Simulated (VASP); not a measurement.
BaHfO3:

```xyz
40
Lattice="8.3152 0.0000 0.0000 0.0000 8.3152 0.0000 0.0000 0.0000 8.3152" Properties=species:S:1:pos:R:3 pbc="T T T"
Ba    0.0000    0.0000    0.0000
Ba    0.0000    0.0000    4.1576
Ba    0.0000    4.1576    0.0000
Ba    0.0000    4.1576    4.1576
Ba    4.1576    0.0000    0.0000
Ba    4.1576    0.0000    4.1576
Ba    4.1576    4.1576    0.0000
Ba    4.1576    4.1576    4.1576
Hf    2.0788    2.0788    2.0788
Hf    2.0788    2.0788    6.2364
Hf    2.0788    6.2364    2.0788
Hf    2.0788    6.2364    6.2364
Hf    6.2364    2.0788    2.0788
Hf    6.2364    2.0788    6.2364
Hf    6.2364    6.2364    2.0788
Hf    6.2364    6.2364    6.2364
O     2.0788    2.0788    0.0000
O     2.0788    2.0788    4.1576
O     2.0788    6.2364    0.0000
O     2.0788    6.2364    4.1576
O     6.2364    2.0788    0.0000
O     6.2364    2.0788    4.1576
O     6.2364    6.2364    0.0000
O     6.2364    6.2364    4.1576
O     0.0000    2.0788    2.0788
O     0.0000    2.0788    6.2364
O     0.0000    6.2364    2.0788
O     0.0000    6.2364    6.2364
O     4.1576    2.0788    2.0788
O     4.1576    2.0788    6.2364
O     4.1576    6.2364    2.0788
O     4.1576    6.2364    6.2364
O     2.0788    0.0000    2.0788
O     2.0788    0.0000    6.2364
O     2.0788    4.1576    2.0788
O     2.0788    4.1576    6.2364
O     6.2364    0.0000    2.0788
O     6.2364    0.0000    6.2364
O     6.2364    4.1576    2.0788
O     6.2364    4.1576    6.2364
```

Base run:

- Program: VASP 6.6.1
- Functional: PBEsol
- Potentials or basis: VASP PAW PBE potentials, release 64 (Ba_sv, Hf_pv, O)
- Cutoff: 520 eV
- k mesh: 1 × 1 × 1, shifted
- Occupations: fermi-dirac, width 0.05 eV
- Spin: no spin polarisation

Its results: band gap on the k mesh 4.34 eV; pressure -0.4 GPa.

Problem. The run is repeated on the same cell with these changes: functional from PBEsol to r2SCAN. What comes out?

Solution. Band gap on the k mesh 4.97 eV; pressure 1.7 GPa.

Caveats: the PAW data sets were made with another functional, which shifts forces and pressure a little; spin-orbit coupling is left out, which moves the levels of the heavy elements; a shifted mesh leaves out Γ, where band edges can lie.

A k mesh can miss the band edges.

Wall times with 40 atoms in the input: PBEsol single point, 11 min; r2SCAN single point, 30 min. They ran on one MPI rank of Intel Xeon Platinum 8488C (Sapphire Rapids). Launch command: `mpirun -np 1 vasp_std > vasp.out`. This isn't a like-for-like benchmark. The hosts were shared with other jobs.
